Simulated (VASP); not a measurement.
# AlCo (CsCl type) (Pm-3m) in VASP: relaxation of cell and atoms with PBE

Aim: the relaxation of cell and atoms of AlCo (CsCl type) with PBE.

Program: VASP 6.6.1. These are calculated values, not measurements. Logs are shortened: lines on timing, memory, paths and dates and some standing lists are left out, and cuts for length are marked.

## Step 1: The cell of the first run

Symmetry: Pm-3m, No. 221, cubic system. The conventional cell has a = 2.787 Å, b = 2.787 Å, c = 2.787 Å, α = 90.00°, β = 90.00°, γ = 90.00°. Co (site symmetry m-3m) has 8 Al at 2.41 Å and 6 Co at 2.79 Å within 3.2 Å. Within 3.2 Å of Al (site symmetry m-3m) lie 8 Co at 2.41 Å and 6 Al at 2.79 Å.

## Step 2: Relaxation of cell and atoms, PBE

INCAR

```
PREC = Accurate ; ENCUT = 600
EDIFF = 1E-7 ; ISMEAR = -1
SIGMA = 0.1 ; LREAL = False
LASPH = True ; NELM = 120
ALGO = Normal ; ISIF = 3
LWAVE = False ; LCHARG = False
GGA = PE ; IBRION = 2
NSW = 60 ; EDIFFG = -0.005
GGA_COMPAT = False ; NELMIN = 4
```

KPOINTS

```
Automatic mesh
0
Gamma
  16 16 16
```

POSCAR

```
AlCo
1.0
    2.7872129973      0.0000000000      0.0000000000
    0.0000000000      2.7872129973      0.0000000000
    0.0000000000      0.0000000000      2.7872129973
Co Al
1 1
Direct
    0.0000000000      0.0000000000      0.0000000000
    0.5000000000      0.5000000000      0.5000000000
```

Potentials or basis: VASP PAW PBE potentials, release 64 (Co, Al).

Launch:

```bash
> cat potpaw_PBE.64/Co/POTCAR potpaw_PBE.64/Al/POTCAR > POTCAR
> mpirun -np 1 vasp_std > vasp.out
```

OUTCAR:

```text
PREC = Accurate
   ENCUT = 600
   EDIFF = 1E-7
   ISMEAR = -1
   LREAL = False
   LASPH = True
   NELM = 120
   ISIF = 3
   GGA = PE
   IBRION = 2
   NSW = 60
   EDIFFG = -0.005
   NELMIN = 4

 ion  position               nearest neighbor table
   1  0.000  0.000  0.000-   2 2.41   2 2.41   2 2.41   2 2.41   2 2.41   2 2.41   2 2.41   2 2.41

   2  0.500  0.500  0.500-   1 2.41   1 2.41   1 2.41   1 2.41   1 2.41   1 2.41   1 2.41   1 2.41

  LATTYP: Found a simple cubic cell.
 ALAT       =     2.7872129973

  Lattice vectors:

 A1 = (   2.7872129973,   0.0000000000,   0.0000000000)
 A2 = (   0.0000000000,   2.7872129973,   0.0000000000)
 A3 = (   0.0000000000,   0.0000000000,   2.7872129973)

Analysis of symmetry for initial positions (statically):
=====================================================================
 Subroutine PRICEL returns:
 Original cell was already a primitive cell.

 Routine SETGRP: Setting up the symmetry group for a
 simple cubic supercell.

 Subroutine GETGRP returns: Found 48 space group operations
 (whereof 48 operations were pure point group operations)
 out of a pool of 48 trial point group operations.

The static configuration has the point symmetry O_h .

Analysis of symmetry for dynamics (positions and initial velocities):
=====================================================================
 Subroutine PRICEL returns:
 Original cell was already a primitive cell.

 Routine SETGRP: Setting up the symmetry group for a
 simple cubic supercell.

 Subroutine GETGRP returns: Found 48 space group operations
 (whereof 48 operations were pure point group operations)
 out of a pool of 48 trial point group operations.

The dynamic configuration has the point symmetry O_h .

 Subroutine INISYM returns: Found 48 space group operations
 (whereof 48 operations are pure point group operations),
 and found     1 'primitive' translations

----------------------------------------------------------------------------------------

                                     Primitive cell

  volume of cell :      21.6526

  direct lattice vectors                    reciprocal lattice vectors
     2.787212997  0.000000000  0.000000000     0.358781335  0.000000000  0.000000000
     0.000000000  2.787212997  0.000000000     0.000000000  0.358781335  0.000000000
     0.000000000  0.000000000  2.787212997     0.000000000  0.000000000  0.358781335

  length of vectors
     2.787212997  2.787212997  2.787212997     0.358781335  0.358781335  0.358781335

  position of ions in fractional coordinates (direct lattice)
     0.000000000  0.000000000  0.000000000
     0.500000000  0.500000000  0.500000000

  ion indices of the primitive-cell ions
   primitive index   ion index
                 1           1
                 2           2

----------------------------------------------------------------------------------------

 KPOINTS: Automatic mesh

Automatic generation of k-mesh.
 Grid dimensions read from file:
 generate k-points for:   16   16   16

 Generating k-lattice:

  Cartesian coordinates                     Fractional coordinates (reciprocal lattice)
     0.022423833  0.000000000  0.000000000     0.062500000  0.000000000  0.000000000
     0.000000000  0.022423833  0.000000000     0.000000000  0.062500000  0.000000000
     0.000000000  0.000000000  0.022423833     0.000000000  0.000000000  0.062500000

  Length of vectors
     0.022423833  0.022423833  0.022423833

  Shift w.r.t. Gamma in fractional coordinates (k-lattice)
     0.000000000  0.000000000  0.000000000

 Subroutine IBZKPT returns following result:
 ===========================================

 Found    165 irreducible k-points:

 Following reciprocal coordinates:
            Coordinates               Weight
  0.000000  0.000000  0.000000      1.000000
  0.062500  0.000000  0.000000      6.000000
  0.125000  0.000000  0.000000      6.000000
  0.187500  0.000000  0.000000      6.000000
  0.250000  0.000000  0.000000      6.000000
  0.312500  0.000000  0.000000      6.000000
[... 16 lines left out ...]
  0.437500  0.125000  0.000000     24.000000
  0.500000  0.125000  0.000000     12.000000
 [... further k-points ...]
   k-points           NKPTS =    165   k-points in BZ     NKDIM =    165   number of bands    NBANDS=     10
   number of dos      NEDOS =    301   number of ions     NIONS =      2
   total plane-waves  NPLWV =  13824
   dimension x,y,z NGX =    24 NGY =   24 NGZ =   24
   dimension x,y,z NGXF=    48 NGYF=   48 NGZF=   48
   ions per type =               1   1
   NGX,Y,Z   is equivalent  to a cutoff of  14.32, 14.32, 14.32 a.u.
   NGXF,Y,Z  is equivalent  to a cutoff of  28.63, 28.63, 28.63 a.u.
 SYSTEM =  unknown system
   PREC   = accura    normal or accurate (medium, high low for compatibility)
   ISTART =      0    job   : 0-new  1-cont  2-samecut
   ICHARG =      2    charge: 1-file 2-atom 10-const
   ISPIN  =      1    spin polarized calculation?
   LNONCOLLINEAR =      F non collinear calculations
   LSORBIT =      F    spin-orbit coupling
   LASPH  =      T    aspherical Exc in radial PAW
   ENCUT  =  600.0 eV  44.10 Ry    6.64 a.u.   5.57  5.57  5.57*2*pi/ulx,y,z
   NELM   =    120;   NELMIN=  4; NELMDL= -5     # of ELM steps
   EDIFF  = 0.1E-06   stopping-criterion for ELM
   LREAL  =      F    real-space projection
   EDIFFG = -.5E-02   stopping-criterion for IOM
   NSW    =     60    number of steps for IOM
   IBRION =      2    ionic relax: 0-MD 1-quasi-New 2-CG
   NFREE  =      1    steps in history (QN), initial steepest desc. (CG)
   ISIF   =      3    stress and relaxation
   ISYM   =      2    0-nonsym 1-usesym 2-fastsym
   POTIM  = 0.5000    time-step for ionic-motion
   TEBEG  =    0.0;   TEEND  =   0.0 temperature during run
   PSTRESS=    0.0 pullay stress
   NELECT =      12.0000    total number of electrons
   NUPDOWN=      -1.0000    fix difference up-down
   EMIN   =  10.00;   EMAX   =-10.00  energy-range for DOS
   EFERMI =   0.00;   METHOD = LEGACY
   ISMEAR =    -1;   SIGMA  =   0.10  broadening in eV -4-tet -1-fermi 0-gaus
   EFERMI_NEDOS =   21; number of points for ismear=-14 and -15
   IALGO  =     38    algorithm
   IMIX   =      4    mixing-type and parameters
     AMIX     =   0.40;   BMIX     =  1.00
     AMIX_MAG =   1.60;   BMIX_MAG =  1.00
  volume/ion in A,a.u.               =      10.83        73.06
  Fermi-wavevector in a.u.,A,eV,Ry     =   1.344720  2.541152 24.603020  1.808271
  Thomas-Fermi vector in A             =   2.472691
   LORBIT       =      0    0 simple, 1 ext, 2 COOP (PROOUT), +10 PAW based schemes
   GGA     = PE    functional components
   LHFCALC =     F    Hartree Fock is set to
   AEXX    =    0.0000 exact exchange contribution
   IVDW    =     0    specifies the selected vdW correction
   LEPSILON=     F    determine dielectric tensor
   LRPA    =     F    only Hartree local field effects (RPA)
 conjugate gradient relaxation of ions
 non-spin polarized calculation
  energy-cutoff  :      600.00
  volume of cell :       21.65
 maximum number of plane-waves:       739
 NGX is ok and might be reduce to    24

--------------------------------------- Ionic step        1  -------------------------------------------

 number of electron      12.0000002 magnetization

 Free energy of the ion-electron system (eV)
  ---------------------------------------------------
  ext. energy  EPLUGINS =         0.00000000
  ---------------------------------------------------
  free energy    TOTEN  =       -11.93710391 eV

  energy without entropy =      -11.91099010  energy(sigma->0) =      -11.92404700

------------------------ aborting loop because EDIFF is reached ----------------------------------------

  FORCE on cell =-STRESS in cart. coord.  units (eV):
  Direction    XX          YY          ZZ          XY          YZ          ZX
  --------------------------------------------------------------------------------------
  -------------------------------------------------------------------------------------
  Total        1.9376712      1.9376712      1.9376712     -0.0000000     -0.0000000     -0.0000000
  in kB      143.3772305    143.3772305    143.3772305     -0.0000000     -0.0000000     -0.0000000
  external PRESSURE =     143.3772305 kB  Pullay stress =       0.0000000 kB
[... 21 lines left out ...]
  energy  without entropy=      -11.9109901037  energy(sigma->0) =      -11.92404700

--------------------------------------- Ionic step        2  -------------------------------------------

 number of electron      12.0000009 magnetization

 E-fermi :   9.6091     XC(G=0): -11.9285

 val. band max:        9.6031405626   @ k =   0.5000   0.3750   0.0000
 cond. band min:       9.6235526825   @ k =   0.5000   0.3750   0.0625
 fundamental gap:      0.0204121199
 Fermi energy:         9.6090570237

 k-point     1 :       0.0000    0.0000    0.0000
  band No.  band energies     occupation
      1      -0.9440      2.00000
      2       7.0043      2.00000
      3       7.0043      2.00000
      4       8.8987      1.99836
      5       8.8987      1.99836
      6       8.8987      1.99836
      7      15.2846      0.00000
      8      15.2846      0.00000
      9      15.2846      0.00000
     10      18.1142      0.00000
[... 364 lines left out ...]
  FREE ENERGIE OF THE ION-ELECTRON SYSTEM (eV)
  ---------------------------------------------------
  free  energy   TOTEN  =       -12.0022229681 eV

  energy  without entropy=      -11.9724723777  energy(sigma->0) =      -11.98734767

[... ionic steps 4 to 13 ...]

--------------------------------------- Ionic step       14  -------------------------------------------

 number of electron      11.9999996 magnetization

------------------------ aborting loop because EDIFF is reached ----------------------------------------

  FORCE on cell =-STRESS in cart. coord.  units (eV):
  Direction    XX          YY          ZZ          XY          YZ          ZX
  --------------------------------------------------------------------------------------
  -------------------------------------------------------------------------------------
  Total        0.0162648      0.0162648      0.0162648     -0.0000000     -0.0000000     -0.0000000
  in kB        1.1236567      1.1236567      1.1236567     -0.0000000     -0.0000000     -0.0000000
  external PRESSURE =       1.1236567 kB  Pullay stress =       0.0000000 kB
[... 57 lines left out ...]
  energy  without entropy=      -11.9725342968  energy(sigma->0) =      -11.98737999

--------------------------------------- Ionic step       16  -------------------------------------------

 number of electron      11.9999996 magnetization

 Free energy of the ion-electron system (eV)
  ---------------------------------------------------
  ext. energy  EPLUGINS =         0.00000000
  ---------------------------------------------------
  free energy    TOTEN  =       -12.00222764 eV

  energy without entropy =      -11.97252323  energy(sigma->0) =      -11.98737544

 E-fermi :  10.5006     XC(G=0): -12.2545

 val. band max:       10.4894952876   @ k =   0.5000   0.3750   0.0000
 cond. band min:      10.5119938084   @ k =   0.5000   0.3750   0.0625
 fundamental gap:      0.0224985209
 Fermi energy:        10.5005916278

 k-point     1 :       0.0000    0.0000    0.0000
  band No.  band energies     occupation
      1      -0.5143      2.00000
      2       7.5968      2.00000
      3       7.5968      2.00000
      4       9.7057      1.99929
      5       9.7057      1.99929
      6       9.7057      1.99929
      7      16.4996      0.00000
      8      16.4996      0.00000
      9      16.4996      0.00000
     10      19.2709      0.00000
[... 328 lines left out ...]
  FREE ENERGIE OF THE ION-ELECTRON SYSTEM (eV)
  ---------------------------------------------------
  free  energy   TOTEN  =       -12.0022276438 eV

  energy  without entropy=      -11.9725232285  energy(sigma->0) =      -11.98737544

 reached required accuracy - stopping structural energy minimisation
```

Run time: 2.8 min. Hardware: 1 thread of Intel Xeon 8481C, shared host; peak memory 0.19 GiB.

What came out:

```
Free energy                           : -12.0022 eV
Relaxed volume                        : 11.60 Å³/atom
Relaxed cell                          : a = 2.852 Å, b = 2.852 Å, c = 2.852 Å, α = 90.00°, β = 90.00°, γ = 90.00°
Space group after relaxing (to 0.1 Å) : Pm-3m (No. 221)
Energy gained by relaxing             : 32.6 meV/atom
Ionic steps                           : 16
Pressure after relaxing               : 0.0 GPa
Band gap on the k mesh                : zero (bands 6 and 7 overlap by 2.63 eV)
```

Step by step:
| step | energy change (eV) | largest force (eV/Å) | pressure (GPa) | volume (Å³) |
| --- | --- | --- | --- | --- |
| 1 | 0.0000 | 0.0000 | 14.34 | 21.65 |
| 2 | -0.0089 | 0.0000 | -10.42 | 24.83 |
| 3 | -0.0651 | 0.0000 | -0.11 | 23.22 |
| 4 | -0.0651 | 0.0000 | 0.15 | 23.19 |
| 5 | -0.0651 | 0.0000 | 0.14 | 23.19 |
| 6 | -0.0651 | 0.0000 | 0.13 | 23.19 |
| 7 | -0.0651 | 0.0000 | 0.13 | 23.19 |
| 8 | -0.0651 | 0.0000 | 0.13 | 23.19 |
| 9 | -0.0651 | 0.0000 | 0.13 | 23.19 |
| 10 | -0.0651 | 0.0000 | 0.13 | 23.19 |
| 11 | -0.0651 | 0.0000 | 0.13 | 23.19 |
| 12 | -0.0651 | 0.0000 | 0.13 | 23.19 |
| 13 | -0.0651 | 0.0000 | 0.12 | 23.19 |
| 14 | -0.0651 | 0.0000 | 0.11 | 23.19 |
| 15 | -0.0651 | 0.0000 | 0.09 | 23.19 |
| 16 | -0.0651 | 0.0000 | 0.04 | 23.20 |

Final structure:
```xyz
2
Lattice="2.8521 0.0000 0.0000 0.0000 2.8521 0.0000 0.0000 0.0000 2.8521" Properties=species:S:1:pos:R:3 pbc="T T T"
Co    0.0000    0.0000    0.0000
Al    1.4260    1.4260    1.4260
```

Levels at points of the mesh, in eV from the Fermi level:
```tsv
k point	band 3	band 4	band 5	band 6	band 7	band 8	band 9	band 10
(0.00, 0.00, 0.00)	-2.90	-0.79	-0.79	-0.79	6.00	6.00	6.00	8.77
(0.50, 0.00, 0.00)	-2.32	-1.67	-1.67	-0.68	0.22	8.44	10.64	10.64
(0.50, 0.50, 0.00)	-2.63	-2.63	-1.46	-1.46	-0.19	2.46	3.48	12.77
(0.50, 0.50, 0.50)	-3.88	-0.16	-0.16	2.43	2.43	2.43	4.13	5.35
```

Caveat: the run has no spin polarisation.

The gap in the log of VASP goes by the Fermi energy; the results here count the filled bands.